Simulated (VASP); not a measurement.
# ZrB2 (P6/mmm) in VASP: single point with PBEsol

Aim: the single point of ZrB2 with PBEsol.

Program: VASP 6.6.1. These are calculated values, not measurements. Logs are shortened: lines on timing, memory, paths and dates and some standing lists are left out, and cuts for length are marked.

**1. The cell of the first run**

Symmetry: P6/mmm, No. 191, hexagonal system. The conventional cell has a = 3.155 Å, b = 3.155 Å, c = 3.507 Å, α = 90.00°, β = 90.00°, γ = 120.00°. Zr (site symmetry 6/mmm) has 12 B at 2.53 Å and 6 Zr at 3.15 Å within 3.3 Å. B (site symmetry -6m2) has 3 B at 1.82 Å within 2.4 Å.

**2. Single point, PBEsol**

Input file POSCAR:

```
ZrB2
1.0
    3.1549374827      0.0000000000      0.0000000000
   -1.5774687413      2.7322560073      0.0000000000
    0.0000000000      0.0000000000      3.5067685678
Zr B
1 2
Direct
    0.0000000000      0.0000000000      0.0000000000
    0.3333333333      0.6666666667      0.5000000000
    0.6666666667      0.3333333333      0.5000000000
```

Input file INCAR.step1:

```
PREC = Accurate ; ENCUT = 520
EDIFF = 1E-7 ; ISMEAR = 0
SIGMA = 0.1 ; LREAL = False
LASPH = True ; NELM = 100
ALGO = Normal ; ISIF = 2
LWAVE = False ; LCHARG = True
LMAXMIX = 4 ; GGA = PS
NBANDS = 16
```

Input file KPOINTS.step1:

```
Automatic mesh
0
Gamma
  18 18 12
```

Input file INCAR.step2:

```
PREC = Accurate ; ENCUT = 520
EDIFF = 1E-7 ; ISMEAR = -5
SIGMA = 0.1 ; LREAL = False
LASPH = True ; NELM = 100
ALGO = Normal ; ISIF = 2
LWAVE = False ; LCHARG = False
LMAXMIX = 4 ; GGA = PS
LORBIT = 11 ; NEDOS = 2001
ICHARG = 11
```

Input file KPOINTS.step2:

```
Automatic mesh
0
Gamma
  27 27 18
```

Potentials or basis: VASP PAW PBE potentials, release 64 (Zr_sv, B).

Launch:

```sh
> cat potpaw_PBE.64/Zr_sv/POTCAR potpaw_PBE.64/B/POTCAR > POTCAR
> cp INCAR.step1 INCAR
> cp KPOINTS.step1 KPOINTS
> mpirun -np 1 vasp_std > vasp.out
> cp INCAR.step2 INCAR
> cp KPOINTS.step2 KPOINTS
> mpirun -np 1 vasp_std > vasp.out
```

OUTCAR:

```text
PREC = Accurate
   ENCUT = 520
   EDIFF = 1E-7
   ISMEAR = -5
   LREAL = False
   LASPH = True
   NELM = 100
   ISIF = 2
   GGA = PS
   LORBIT = 11
   ICHARG = 11

 ion  position               nearest neighbor table
   1  0.000  0.000  0.000-   2 2.53   3 2.53   2 2.53   3 2.53   2 2.53   2 2.53   3 2.53   3 2.53
                             3 2.53   3 2.53   2 2.53   2 2.53
   2  0.333  0.667  0.500-   3 1.82   3 1.82   3 1.82   1 2.53   1 2.53   1 2.53   1 2.53   1 2.53
                             1 2.53
   3  0.667  0.333  0.500-   2 1.82   2 1.82   2 1.82   1 2.53   1 2.53   1 2.53   1 2.53   1 2.53
                             1 2.53

  LATTYP: Found a hexagonal cell.
 ALAT       =     3.1549374827
 C/A-ratio  =     1.1115176092

  Lattice vectors:

 A1 = (   3.1549374827,   0.0000000000,   0.0000000000)
 A2 = (  -1.5774687413,   2.7322560073,   0.0000000000)
 A3 = (   0.0000000000,   0.0000000000,   3.5067685678)

Analysis of symmetry for initial positions (statically):
=====================================================================
 Subroutine PRICEL returns:
 Original cell was already a primitive cell.

 Routine SETGRP: Setting up the symmetry group for a
 hexagonal supercell.

 Subroutine GETGRP returns: Found 24 space group operations
 (whereof 24 operations were pure point group operations)
 out of a pool of 24 trial point group operations.

The static configuration has the point symmetry D_6h.

Analysis of symmetry for dynamics (positions and initial velocities):
=====================================================================
 Subroutine PRICEL returns:
 Original cell was already a primitive cell.

 Routine SETGRP: Setting up the symmetry group for a
 hexagonal supercell.

 Subroutine GETGRP returns: Found 24 space group operations
 (whereof 24 operations were pure point group operations)
 out of a pool of 24 trial point group operations.

The dynamic configuration has the point symmetry D_6h.

 Subroutine INISYM returns: Found 24 space group operations
 (whereof 24 operations are pure point group operations),
 and found     1 'primitive' translations

----------------------------------------------------------------------------------------

                                     Primitive cell

  volume of cell :      30.2287

  direct lattice vectors                    reciprocal lattice vectors
[... 109 lines left out ...]
   IMIX   =      4    mixing-type and parameters
     AMIX     =   0.40;   BMIX     =  1.00
     AMIX_MAG =   1.60;   BMIX_MAG =  1.00
  volume/ion in A,a.u.               =      10.08        68.00
  Fermi-wavevector in a.u.,A,eV,Ry     =   1.377292  2.602704 25.809331  1.896932
  Thomas-Fermi vector in A             =   2.502458
   LORBIT       =     11    0 simple, 1 ext, 2 COOP (PROOUT), +10 PAW based schemes
   GGA     = PS    functional components
   LHFCALC =     F    Hartree Fock is set to
   AEXX    =    0.0000 exact exchange contribution
   IVDW    =     0    specifies the selected vdW correction
   LEPSILON=     F    determine dielectric tensor
   LRPA    =     F    only Hartree local field effects (RPA)
 non-spin polarized calculation
 Fermi weights with tetrahedron method with Bloechl corrections
  energy-cutoff  :      520.00
  volume of cell :       30.23
 maximum number of plane-waves:       836
 NGX is ok and might be reduce to    24

 number of electron      18.0000000 magnetization

 Free energy of the ion-electron system (eV)
  ---------------------------------------------------
  ext. energy  EPLUGINS =         0.00000000
  ---------------------------------------------------
  free energy    TOTEN  =       -26.40172346 eV

  energy without entropy =      -26.40172346  energy(sigma->0) =      -26.40172346

 E-fermi :  10.6880     XC(G=0): -12.6179

 val. band max:       10.7071121986   @ k =   0.0741   0.0741   0.3333
 cond. band min:      10.6016995172   @ k =   0.1481   0.1111   0.2222
 fundamental gap:     -0.1054126815
 Fermi energy:        10.6880439633

 k-point     1 :       0.0000    0.0000    0.0000
  band No.  band energies     occupation
      1     -37.8271      2.00000
      2     -16.0631      2.00000
      3     -15.4772      2.00000
      4     -15.4772      2.00000
      5      -2.1572      2.00000
      6       7.9411      2.00000
      7       7.9411      2.00000
      8       7.9647      2.00000
      9       8.3248      2.00000
     10      14.0875      0.00000
     11      14.0875      0.00000
     12      14.9220      0.00000
     13      14.9220      0.00000
[... 354 lines left out ...]
  band No.  band energies     occupation
      1     -37.7158      2.00000
      2     -16.3651      2.00000
      3     -15.8971      2.00000
      4     -15.6871      2.00000
      5       0.4679      2.00000
      6       3.4427      2.00000
      7       6.8261      2.00000
      8       7.3526      2.00000
      9       8.3637      2.00000
     10      12.4864      0.00000
     11      13.8698      0.00000
     12      14.1475      0.00000
     13      15.3562      0.00000

 [... further k-points ...]

------------------------ aborting loop because EDIFF is reached ----------------------------------------

  FORCE on cell =-STRESS in cart. coord.  units (eV):
  Direction    XX          YY          ZZ          XY          YZ          ZX
  --------------------------------------------------------------------------------------
  -------------------------------------------------------------------------------------
  Total        0.0569251      0.0569251      0.0617798      0.0000000      0.0000000      0.0000000
  in kB        3.0171395      3.0171395      3.2744439      0.0000000      0.0000000      0.0000000
  external PRESSURE =       3.1029076 kB  Pullay stress =       0.0000000 kB

 VOLUME and BASIS-vectors are now :
 -----------------------------------------------------------------------------
  energy-cutoff  :      520.00
  volume of cell :       30.23
      direct lattice vectors                 reciprocal lattice vectors
     3.154937483  0.000000000  0.000000000     0.316963492  0.182998957  0.000000000
    -1.577468741  2.732256007  0.000000000     0.000000000  0.365997914  0.000000000
     0.000000000  0.000000000  3.506768568     0.000000000  0.000000000  0.285162816

 POSITION                                       TOTAL-FORCE (eV/Angst)
 -----------------------------------------------------------------------------------
      0.00000      0.00000      0.00000         0.000000      0.000000      0.000000
     -0.00000      1.82150      1.75338         0.000000      0.000000      0.000000
      1.57747      0.91075      1.75338        -0.000000     -0.000000      0.000000
 -----------------------------------------------------------------------------------
    total drift:                                0.000000      0.000000     -0.000000

  FREE ENERGIE OF THE ION-ELECTRON SYSTEM (eV)
  ---------------------------------------------------
  free  energy   TOTEN  =       -26.4017234633 eV

  energy  without entropy=      -26.4017234633  energy(sigma->0) =      -26.40172346

 total charge

# of ion       s       p       d       tot
------------------------------------------
    1        2.173   6.033   1.806  10.012
    2        0.665   1.249   0.000   1.915
    3        0.665   1.249   0.000   1.915
--------------------------------------------------
tot          3.504   8.531   1.806  13.842
```

OUTCAR.step1:

```text
PREC = Accurate
   ENCUT = 520
   EDIFF = 1E-7
   ISMEAR = 0
   LREAL = False
[... 686 lines left out ...]
      0.00000      0.00000      0.00000        -0.000000     -0.000000      0.000000
     -0.00000      1.82150      1.75338         0.000000     -0.000000      0.000000
      1.57747      0.91075      1.75338        -0.000000      0.000000      0.000000
 -----------------------------------------------------------------------------------
    total drift:                               -0.000000      0.000000      0.000000

  FREE ENERGIE OF THE ION-ELECTRON SYSTEM (eV)
  ---------------------------------------------------
  free  energy   TOTEN  =       -26.4031712023 eV

  energy  without entropy=      -26.4021108773  energy(sigma->0) =      -26.40264104
```

It took 2.8 min on 1 thread of Oxide Virtual Turin-like, shared host; peak memory 0.39 GiB.

Results:

| Property | Result |
| --- | --- |
| Valence electrons inside the program's atomic spheres | Zr 10.01; B 1.92 |

Caveat: the PAW data sets were made with another functional, which shifts forces and pressure a little.
